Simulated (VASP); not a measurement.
**LiTlTe2: single point with r2SCAN**

LiTlTe2:

```xyz
4
Lattice="4.6435 0.0000 0.0000 0.0000 4.6435 0.0000 0.0000 0.0000 6.5376" Properties=species:S:1:pos:R:3 pbc="T T T"
Li    0.0000    0.0000    0.0000
Te    0.0000    2.3218    1.5096
Te    2.3218    0.0000    5.0279
Tl    2.3218    2.3218    3.2688
```

```yaml
Program: VASP 6.6.1
Task: single point
Functional: r2SCAN
Potentials_or_basis: VASP PAW PBE potentials, release 64 (Li_sv, Te, Tl_d)
Cutoff: 520 eV
k_mesh: 4 × 4 × 4
Occupations: gaussian, width 0.01 eV
Spin: no spin polarisation
Dipole_correction: no
Further_INCAR_settings: ALGO = Normal; EDIFF = 1e-06; NBANDS = 22
```

| Property | Result |
| --- | --- |
| Largest force | 0.094 eV/Å |
| Band gap on the k mesh | 0.34 eV |

Forces on the atoms (eV/Å):
```
Li   0.000  0.000  0.000
Te   0.000  0.000  0.094
Te   0.000  0.000 -0.094
Tl   0.000  0.000  0.000
```

Levels at points of the mesh, in eV from the valence-band top:
| k point | band 12 | band 13 | band 14 | band 15 | band 16 | band 17 |
| --- | --- | --- | --- | --- | --- | --- |
| (0.00, 0.00, 0.00) | -0.22 | 0.00 | 0.00 | 0.34 | 2.99 | 4.73 |
| (0.50, 0.00, 0.00) | -1.70 | -0.98 | -0.43 | 1.79 | 4.81 | 5.25 |
| (0.50, 0.50, 0.00) | -1.65 | -1.65 | -1.04 | 0.98 | 3.05 | 3.05 |
| (0.00, 0.00, 0.50) | -1.19 | -0.70 | -0.70 | 1.57 | 3.11 | 4.73 |
| (0.50, 0.00, 0.50) | -0.91 | -0.52 | -0.41 | 0.41 | 4.64 | 4.76 |
| (0.50, 0.50, 0.50) | -1.92 | -1.74 | -1.48 | 2.53 | 4.88 | 4.88 |

Wall time 3.3 min on 1 thread of Intel Xeon 8481C, with other jobs on the host, peak memory 0.29 GiB.

Caveat: the PAW data sets were made with another functional, which shifts forces and pressure a little; spin-orbit coupling is left out, which moves the levels of the heavy elements. A k mesh can miss the band edges.
